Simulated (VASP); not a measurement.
Here is a VASP 6.6.1 calculation.

INCAR

```
SYSTEM = MgSe
ALGO = Normal
EDIFF = 1E-8
ENCUT = 520
GGA = PE
GGA_COMPAT = .False.
ISIF = 2
ISMEAR = -1
LASPH = .True.
LCHARG = .False.
LEFG = .True.
LREAL = .False.
LWAVE = .False.
NBANDS = 16
NELM = 120
PREC = Accurate
SIGMA = 0.01
```

File KPOINTS:

```
k-points
0
Gamma
  7 7 4
  0 0 0
```

File POSCAR:

```
MgSe
1.0
    4.2770192051      0.0000000000      0.0000000000
   -2.1385096026      3.7040072841      0.0000000000
    0.0000000000      0.0000000000      6.9064217726
Mg Se
2 2
Direct
    0.6666666667      0.3333333333      0.4983122400
    0.3333333333      0.6666666667      0.9983122400
    0.6666666667      0.3333333333      0.8766877600
    0.3333333333      0.6666666667      0.3766877600
```

Potentials or basis: VASP PAW PBE potentials, release 64 (Mg, Se).

The run is started by

```bash
$ cat potpaw_PBE.64/Mg/POTCAR potpaw_PBE.64/Se/POTCAR > POTCAR
$ mpirun -np 1 vasp_std > vasp.out
```

**Question.** What does it give for the band gap on the k mesh?

**Answer.** 2.49 eV.

**Question.** Estimate the pressure.

**Answer.** -0.7 GPa.

**Question.** Predict the largest force.

**Answer.** 0.006 eV/Å.

Electric field gradients, principal values (V/Å²):
| atom | least | middle | greatest (by size) |
| --- | --- | --- | --- |
| 1 Mg | -0.385 | -0.385 | 0.770 |
| 2 Mg | -0.385 | -0.385 | 0.770 |
| 3 Se | 0.617 | 0.618 | -1.234 |
| 4 Se | 0.617 | 0.618 | -1.234 |

Caveat: without QUAD_EFG the Cq values of the log hold for a quadrupole moment of 1 mb, not for the nuclei.

Time and hardware: the VASP run behind this (4 atoms in its input) took 21 s (wall time) on one MPI rank of Intel Xeon 6975P-C (Granite Rapids). The host was shared, so the time is rough.
